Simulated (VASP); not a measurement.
# W in VASP: single point with PBE

Aim: the single point of W with PBE.

All numbers are computed with VASP 6.6.1; they aren't measurements. Logs are shortened: lines on timing, memory, paths and dates and some standing lists are left out, and cuts for length are marked.

## (1) The cell of the first run

The cell holds a slab with vacuum, 4 atoms: a = 2.867 Å, b = 2.867 Å, c = 28.681 Å, α = 90.00°, β = 90.00°, γ = 109.47°.

## (2) Single point, PBE

INCAR

```
SYSTEM = W
PREC = Accurate ; ENCUT = 400
EDIFF = 1E-6 ; ISMEAR = 1
SIGMA = 0.1 ; LREAL = .FALSE.
LASPH = .TRUE. ; NELM = 120
ALGO = Normal ; ISIF = 2
LWAVE = .FALSE. ; LCHARG = .FALSE.
LDIPOL = .TRUE. ; IDIPOL = 3
DIPOL = 0.5 0.5 0.652 ; GGA = PE
NBANDS = 36 ; GGA_COMPAT = .FALSE.
NELMDL = -8
```

KPOINTS

```
regular mesh
0
G
  12 12 1
  0 0 0
```

POSCAR

```
W
1.0
    2.8674682476     -0.0000000080      0.0000000000
   -0.9558227568      2.7034749876      0.0000000000
    0.0000000000      0.0000000000     28.6812011515
W
4
Direct
    0.5000000000      0.5000000000      0.5396066868
    0.0000000000      0.0000000000      0.6147432086
    0.5000000000      0.5000000000      0.6910486418
    0.0000000000      0.0000000000      0.7635466453
```

Potentials or basis: VASP PAW PBE potentials, release 64 (W_sv).

Run with:

```bash
cat potpaw_PBE.64/W_sv/POTCAR > POTCAR
mpirun -np 1 vasp_std > vasp.out
```

OUTCAR:

```text
SYSTEM = W
   PREC = Accurate
   ENCUT = 400
   EDIFF = 1E-6
   ISMEAR = 1
   LREAL = .FALSE.
   LASPH = .TRUE.
   NELM = 120
   ISIF = 2
   GGA = PE
   NELMDL = -8

 ion  position               nearest neighbor table
   1  0.500  0.500  0.540-   2 2.72   2 2.72   2 3.18   2 3.18
   2  0.000  0.000  0.615-   1 2.72   1 2.72   3 2.74   3 2.74   1 3.18   1 3.18   3 3.20   3 3.20

   3  0.500  0.500  0.691-   4 2.66   4 2.66   2 2.74   2 2.74   4 3.13   4 3.13   2 3.20   2 3.20

   4  0.000  0.000  0.764-   3 2.66   3 2.66   3 3.13   3 3.13

  LATTYP: Found a base centered orthorhombic cell.
 ALAT       =     3.3110671162
 B/A-ratio  =     1.4142135708
 C/A-ratio  =     8.6622228258

  Lattice vectors:

 A1 = (   2.8674682476,  -0.0000000080,   0.0000000000)
 A2 = (  -0.9558227568,   2.7034749876,   0.0000000000)
 A3 = (   0.0000000000,   0.0000000000,  28.6812011515)

Analysis of symmetry for initial positions (statically):
=====================================================================
 Subroutine PRICEL returns:
 Original cell was already a primitive cell.

 Routine SETGRP: Setting up the symmetry group for a
 base centered orthorhombic supercell.

 Subroutine GETGRP returns: Found  4 space group operations
 (whereof  4 operations were pure point group operations)
 out of a pool of  8 trial point group operations.

The static configuration has the point symmetry C_2v.

Analysis of symmetry for dynamics (positions and initial velocities):
=====================================================================
 Subroutine PRICEL returns:
 Original cell was already a primitive cell.

 Routine SETGRP: Setting up the symmetry group for a
 base centered orthorhombic supercell.

 Subroutine GETGRP returns: Found  4 space group operations
 (whereof  4 operations were pure point group operations)
 out of a pool of  8 trial point group operations.

The dynamic configuration has the point symmetry C_2v.

 Subroutine INISYM returns: Found  4 space group operations
 (whereof  4 operations are pure point group operations),
 and found     1 'primitive' translations

----------------------------------------------------------------------------------------

                                     Primitive cell

  volume of cell :     222.3404

  direct lattice vectors                    reciprocal lattice vectors
     2.867468248 -0.000000008  0.000000000     0.348739695  0.123298103  0.000000000
    -0.955822757  2.703474988  0.000000000     0.000000001  0.369894305  0.000000000
     0.000000000  0.000000000 28.681201152     0.000000000  0.000000000  0.034866043

  length of vectors
     2.867468248  2.867468248 28.681201152     0.369894305  0.369894305  0.034866043

  position of ions in fractional coordinates (direct lattice)
     0.500000000  0.500000000  0.539606687
     0.000000000  0.000000000  0.614743209
     0.500000000  0.500000000  0.691048642
     0.000000000  0.000000000  0.763546645

  ion indices of the primitive-cell ions
   primitive index   ion index
                 1           1
                 2           2
                 3           3
                 4           4

----------------------------------------------------------------------------------------

 KPOINTS: regular mesh

Automatic generation of k-mesh.
 Grid dimensions read from file:
 generate k-points for:   12   12    1

 Generating k-lattice:

  Cartesian coordinates                     Fractional coordinates (reciprocal lattice)
     0.029061641  0.010274842  0.000000000     0.083333333  0.000000000  0.000000000
     0.000000000  0.030824525  0.000000000     0.000000000  0.083333333  0.000000000
     0.000000000  0.000000000  0.034866043     0.000000000  0.000000000  1.000000000

  Length of vectors
     0.030824525  0.030824525  0.034866043

  Shift w.r.t. Gamma in fractional coordinates (k-lattice)
     0.000000000  0.000000000  0.000000000

 Subroutine IBZKPT returns following result:
 ===========================================

 Found     43 irreducible k-points:

 Following reciprocal coordinates:
            Coordinates               Weight
  0.000000  0.000000  0.000000      1.000000
  0.083333  0.000000  0.000000      4.000000
  0.166667  0.000000  0.000000      4.000000
  0.250000 -0.000000  0.000000      4.000000
  0.333333  0.000000  0.000000      4.000000
  0.416667  0.000000  0.000000      4.000000
[... 16 lines left out ...]
  0.500000  0.166667  0.000000      4.000000
 -0.416667  0.166667  0.000000      4.000000
 [... further k-points ...]
   k-points           NKPTS =     43   k-points in BZ     NKDIM =     43   number of bands    NBANDS=     36
   number of dos      NEDOS =    301   number of ions     NIONS =      4
   total plane-waves  NPLWV =  76800
   dimension x,y,z NGX =    20 NGY =   20 NGZ =  192
   dimension x,y,z NGXF=    40 NGYF=   40 NGZF=  384
   ions per type =               4
   NGX,Y,Z   is equivalent  to a cutoff of  11.60, 11.60, 11.13 a.u.
   NGXF,Y,Z  is equivalent  to a cutoff of  23.19, 23.19, 22.26 a.u.
 SYSTEM =  W
   PREC   = accura    normal or accurate (medium, high low for compatibility)
   ISTART =      0    job   : 0-new  1-cont  2-samecut
   ICHARG =      2    charge: 1-file 2-atom 10-const
   ISPIN  =      1    spin polarized calculation?
   LNONCOLLINEAR =      F non collinear calculations
   LSORBIT =      F    spin-orbit coupling
   LASPH  =      T    aspherical Exc in radial PAW
   ENCUT  =  400.0 eV  29.40 Ry    5.42 a.u.   4.68  4.68 46.77*2*pi/ulx,y,z
   NELM   =    120;   NELMIN=  2; NELMDL= -8     # of ELM steps
   EDIFF  = 0.1E-05   stopping-criterion for ELM
   LREAL  =      F    real-space projection
   EDIFFG = 0.1E-04   stopping-criterion for IOM
   NSW    =      0    number of steps for IOM
   IBRION =     -1    ionic relax: 0-MD 1-quasi-New 2-CG
   NFREE  =      0    steps in history (QN), initial steepest desc. (CG)
   ISIF   =      2    stress and relaxation
   ISYM   =      2    0-nonsym 1-usesym 2-fastsym
   POTIM  = 0.5000    time-step for ionic-motion
   TEBEG  =    0.0;   TEEND  =   0.0 temperature during run
   PSTRESS=    0.0 pullay stress
   NELECT =      56.0000    total number of electrons
   NUPDOWN=      -1.0000    fix difference up-down
   EMIN   =  10.00;   EMAX   =-10.00  energy-range for DOS
   EFERMI =   0.00;   METHOD = LEGACY
   ISMEAR =     1;   SIGMA  =   0.10  broadening in eV -4-tet -1-fermi 0-gaus
   EFERMI_NEDOS =   21; number of points for ismear=-14 and -15
   IALGO  =     38    algorithm
   IMIX   =      4    mixing-type and parameters
     AMIX     =   0.40;   BMIX     =  1.00
     AMIX_MAG =   1.60;   BMIX_MAG =  1.00
  volume/ion in A,a.u.               =      55.59       375.11
  Fermi-wavevector in a.u.,A,eV,Ry     =   1.033867  1.953726 14.543013  1.068881
  Thomas-Fermi vector in A             =   2.168135
   LORBIT       =      0    0 simple, 1 ext, 2 COOP (PROOUT), +10 PAW based schemes
   GGA     = PE    functional components
   LHFCALC =     F    Hartree Fock is set to
   AEXX    =    0.0000 exact exchange contribution
   IVDW    =     0    specifies the selected vdW correction
   LEPSILON=     F    determine dielectric tensor
   LRPA    =     F    only Hartree local field effects (RPA)
 non-spin polarized calculation
 Methfessel and Paxton  Order N= 1 SIGMA  =   0.10
  energy-cutoff  :      400.00
  volume of cell :      222.34
 maximum number of plane-waves:      4089
   NGX =  9   NGY =  9   NGZ = 93

 dipolmoment           0.000000      0.000000      0.000498 electrons x Angstroem

 number of electron      56.0000001 magnetization

 dipolmoment           0.000000      0.000000     -0.003296 electrons x Angstroem

 Free energy of the ion-electron system (eV)
  ---------------------------------------------------
  ext. energy  EPLUGINS =         0.00000000
  ---------------------------------------------------
  free energy    TOTEN  =       -48.29091676 eV

  energy without entropy =      -48.28979278  energy(sigma->0) =      -48.29054210

 E-fermi :  -0.0214     XC(G=0):  -4.7860

 val. band max:       -0.0258142517   @ k =   0.3333   0.1667   0.0000
 cond. band min:      -0.0124362553   @ k =   0.4167   0.0000   0.0000
 fundamental gap:      0.0133779963
 Fermi energy:        -0.0213667545

 k-point     1 :       0.0000    0.0000    0.0000
  band No.  band energies     occupation
      1     -74.2928      2.00000
      2     -74.2288      2.00000
      3     -74.1565      2.00000
      4     -74.1007      2.00000
      5     -38.9644      2.00000
      6     -38.6958      2.00000
[... 28 lines left out ...]
     35       1.9323     -0.00000
     36       2.1335      0.00000

 k-point     2 :       0.0833    0.0000    0.0000
  band No.  band energies     occupation
      1     -74.2887      2.00000
      2     -74.2260      2.00000
      3     -74.1549      2.00000
      4     -74.0994      2.00000
      5     -38.9476      2.00000
      6     -38.7080      2.00000
[... 28 lines left out ...]
     35       2.0450      0.00000
     36       2.2295      0.00000

 k-point     3 :       0.1667    0.0000    0.0000
  band No.  band energies     occupation
      1     -74.2775      2.00000
      2     -74.2183      2.00000
      3     -74.1505      2.00000
      4     -74.0959      2.00000
      5     -38.9009      2.00000
      6     -38.7466      2.00000
[... 28 lines left out ...]
     35       1.9717     -0.00000
     36       2.2479      0.00000
[... 742 lines left out ...]
 k-point    23 :       0.5000    0.1667    0.0000
  band No.  band energies     occupation
      1     -74.2246      2.00000
      2     -74.1822      2.00000
      3     -74.1245      2.00000
      4     -74.0729      2.00000
      5     -38.9346      2.00000
      6     -38.8874      2.00000
[... 28 lines left out ...]
     35       3.8770      0.00000
     36       3.9521      0.00000

 k-point    24 :      -0.4167    0.1667    0.0000
  band No.  band energies     occupation
      1     -74.2350      2.00000
      2     -74.1855      2.00000
      3     -74.1248      2.00000
      4     -74.0720      2.00000
      5     -38.8848      2.00000
      6     -38.8234      2.00000
[... 28 lines left out ...]
     35       3.5080      0.00000
     36       3.7866      0.00000

 [... further k-points ...]

------------------------ aborting loop because EDIFF is reached ----------------------------------------

 vacuum level on the upper side and lower side of the slab       (xc-potential included)        -0.047         0.028

  FORCE on cell =-STRESS in cart. coord.  units (eV):
  Direction    XX          YY          ZZ          XY          YZ          ZX
  --------------------------------------------------------------------------------------
  -------------------------------------------------------------------------------------
  Total      -10.6969898    -11.5490641     -1.0519311     -1.2050150      0.0000000      0.0000000
  in kB      -77.0821566    -83.2221758     -7.5801810     -8.6832984      0.0000000      0.0000000
  external PRESSURE =     -55.9615045 kB  Pullay stress =       0.0000000 kB

 VOLUME and BASIS-vectors are now :
 -----------------------------------------------------------------------------
  energy-cutoff  :      400.00
  volume of cell :      222.34
      direct lattice vectors                 reciprocal lattice vectors
     2.867468248 -0.000000008  0.000000000     0.348739695  0.123298103  0.000000000
    -0.955822757  2.703474988  0.000000000     0.000000001  0.369894305  0.000000000
     0.000000000  0.000000000 28.681201152     0.000000000  0.000000000  0.034866043

 POSITION                                       TOTAL-FORCE (eV/Angst)
 -----------------------------------------------------------------------------------
      0.95582      1.35174     15.47657        -0.000000      0.000000      0.597306
      0.00000      0.00000     17.63157         0.000000      0.000000     -0.714991
      0.95582      1.35174     19.82011        -0.000000      0.000000      0.103477
      0.00000      0.00000     21.89943         0.000000      0.000000      0.014208
 -----------------------------------------------------------------------------------
    total drift:                                0.000000      0.000000      0.001766

  FREE ENERGIE OF THE ION-ELECTRON SYSTEM (eV)
  ---------------------------------------------------
  free  energy   TOTEN  =       -48.2909167625 eV

  energy  without entropy=      -48.2897927760  energy(sigma->0) =      -48.29054210

 vacuum level on the upper side and lower side of the slab         4.652         4.729
```

Run time: 8.8 min. Hardware: 1 thread of Intel Xeon (Emerald Rapids), shared host; peak memory 0.35 GiB.

Results:

- Free energy: -48.2909 eV
- Largest force: 0.715 eV/Å
- Band gap on the k mesh: zero (bands 28 and 29 overlap by 1.67 eV)

Forces on the atoms (eV/Å):
```
W    0.000  0.000  0.597
W    0.000  0.000 -0.715
W    0.000  0.000  0.103
W    0.000  0.000  0.014
```

Caveat: spin-orbit coupling is left out, which moves the levels of the heavy elements.
